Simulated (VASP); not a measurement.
Wanted: the native input for a VASP 6.6.1 run.

- Task: single point
- Functional: PBEsol
- Dispersion: D3(BJ)
- Potentials or basis: VASP PAW PBE potentials, release 64 (Rb_sv, Cl)
- Cutoff: 500 eV
- k mesh: 7 × 7 × 7
- Occupations: fermi-dirac, width 0.05 eV
- Spin: no spin polarisation
- Dipole correction: no
- Further INCAR settings: ALGO = Normal; EDIFF = 1e-06; NBANDS = 15

The structure of RbCl lies in POSCAR:

```
RbCl
1.0
    0.0000000000      3.2956827511      3.2956827511
    3.2956827511      0.0000000000      3.2956827511
    3.2956827511      3.2956827511      0.0000000000
Rb Cl
1 1
Direct
    0.0000000000      0.0000000000      0.0000000000
    0.5000000000      0.5000000000      0.5000000000
```

This cell differs from its parent crystal: volume scaled by 1.02.

One way to write it, as run:

INCAR

```
SYSTEM = RbCl
  PREC = Accurate
  ENCUT = 500
  EDIFF = 1E-6
  ISMEAR = -1
  SIGMA = 0.05
  LREAL = .FALSE.
  LASPH = .TRUE.
  NELM = 120
  ALGO = Normal
  ISIF = 2
  LWAVE = .FALSE.
  LCHARG = .FALSE.
  GGA = PS
  IVDW = 12
  NBANDS = 15
  GGA_COMPAT = .FALSE.
```

KPOINTS

```
regular mesh
0
G
  7 7 7
  0 0 0
```

Potentials or basis: VASP PAW PBE potentials, release 64 (Rb_sv, Cl).

The run is started by

```console
$ cat potpaw_PBE.64/Rb_sv/POTCAR potpaw_PBE.64/Cl/POTCAR > POTCAR
$ mpirun -np 1 vasp_std > vasp.out
```

It gave:

* Pressure: -1.2 GPa
* Band gap on the k mesh: 4.83 eV, direct
* Dispersion energy per atom: -0.187 eV

Caveat: the PAW data sets were made with another functional, which shifts forces and pressure a little.

It took 55 s on 1 thread of AMD EPYC 7R13, with other jobs on the host, peak memory 0.18 GiB.
